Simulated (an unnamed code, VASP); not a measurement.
# S in VASP and in the unnamed code

```xyz
2
Lattice="3.2780 0.0000 0.0000 -1.6390 2.8388 0.0000 0.0000 0.0000 3.5905" Properties=species:S:1:pos:R:3 pbc="T T T"
S     0.0000    1.8926    0.8976
S     1.6390    0.9463    2.6928
```

Alike in both runs: functional PBE; k mesh 6 × 6 × 4; occupations gaussian, width 0.1 eV; no spin polarisation.

The unnamed code relaxed the structure, and its values are those at the end. VASP's run is a single point on that final structure, the one shown.

|  | VASP | unnamed code |
| --- | --- | --- |
| version | VASP 6.6.1 | unnamed code |
| potentials or method | VASP PAW PBE potentials, release 64 (S) | scalar-relativistic, plane waves, PAW |
| plane-wave cutoff (eV) | 500 | 420 |
| valence electrons in the cell | 12 | 12 |

The unnamed code gave:

```
gap on the k mesh at the Fermi level (eV) : none
pressure (GPa)                            : 0.3
```

Problem. Which values does VASP return?

Solution. gap on the k mesh at the Fermi level (eV): none; pressure (GPa): 0.1.

A gap of «none» marks a metal or a gap that the smearing closes.

The k mesh is coarse, so the values compare programs but aren't converged.

Cost of the runs:

|  | VASP | unnamed code |
| --- | --- | --- |
| wall time | not given | 1.8 s |
| run on | 1 core | 4 threads |
| processor | Intel Xeon 8259CL | not recorded |
| launch command | `mpirun -np 1 vasp_std > vasp.out` | `dft run input.yaml --threads 4 --pin off --max-ram 8192MiB --backend cpu --events-out ev --progress --plain --runs-dir out` |

Each run was timed once on a shared host, so it is rough. The unnamed code's time covers its whole relaxation, of 11 steps. The unnamed code was a development build. These times show the scale of the cost.
